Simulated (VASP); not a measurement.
Crystal: Cd2SO.

```
Cd S O
1.0
    -2.26671    2.26671    3.85520
     2.26671   -2.26671    3.85520
     2.26671    2.26671   -3.85520
Cd S O
2 1 1
Direct
  0.73497 0.73497 0.00000
  0.26503 0.26503 0.00000
  0.50000 0.50000 0.00000
  0.00000 0.00000 0.00000
```

The cell was generated, and may not be a known phase.

```yaml
Program: VASP 6.6.1
Task: relaxation of cell and atoms
Functional: PBE
Potentials_or_basis: VASP PAW PBE potentials, release 64 (Cd_sv_GW, S, O)
Cutoff: 700 eV
k_mesh: 6 × 6 × 6
Occupations: gaussian, width 0.1 eV
Spin: no spin polarisation
```

At the start: pressure 43.9 GPa; volume 19.81 Å³/atom.

Q: Where does the relaxation end?

A: Over 28 steps the energy falls by 1666.5 meV/atom and the volume is 30.88 Å³/atom (+55.9 %); space group I4/mmm (No. 139, to 0.1 Å) before and after.

Step by step:
```csv
step,energy change (eV),largest force (eV/Å),pressure (GPa),volume (Å³)
1,0.0000,18.3016,43.89,79.23
2,-1.3571,0.8822,-13.30,147.80
3,-4.8392,3.1236,-0.12,105.25
4,-4.9859,3.2070,0.26,103.38
5,-5.7730,3.7522,6.62,91.09
6,-5.7207,3.1268,14.42,85.10
7,-5.7967,3.7894,8.37,89.41
8,-5.8103,3.7081,9.45,88.44
9,-5.6538,0.9117,-6.01,105.10
10,-6.2036,0.5492,0.05,95.00
11,-6.2058,0.6717,0.47,94.57
12,-6.2060,0.7328,0.68,94.36
13,-6.3552,0.3872,1.49,96.04
14,-6.4166,0.9974,5.20,99.48
15,-6.4577,0.2001,3.15,97.98
16,-6.4605,0.3501,3.55,98.32
17,-6.5457,0.7253,1.65,104.32
18,-6.5794,1.0862,0.00,111.13
19,-6.6534,0.1763,0.49,116.69
20,-6.6576,0.1745,0.76,118.52
21,-6.6577,0.1348,0.73,118.32
22,-6.6617,0.1584,-0.27,121.92
23,-6.6624,0.1543,-0.01,120.94
24,-6.6645,0.0307,-0.04,121.88
25,-6.6651,0.0979,-0.06,122.87
26,-6.6651,0.0096,0.30,123.33
27,-6.6655,0.0566,0.11,123.09
28,-6.6658,0.0159,0.05,123.51
```

Final structure:
```
Cd S O
1.0
    -2.70694    2.70694    4.21386
     2.70694   -2.70694    4.21386
     2.70694    2.70694   -4.21386
Cd S O
2 1 1
Direct
  0.77149 0.77149 0.00000
  0.22851 0.22851 0.00000
  0.50000 0.50000 0.00000
  0.00000 0.00000 0.00000
```

Caveat: the volume moved by over 15 % at a fixed basis, so the end points are rough.

Run time: the PBE cell relaxation behind this (4 atoms in its input) took 82 min of wall time on one MPI rank of Intel Xeon Platinum 8259CL (Skylake/Cascade Lake). Launch command: `mpirun -np 1 vasp_std > vasp.out`. The host was shared, so the time is rough.
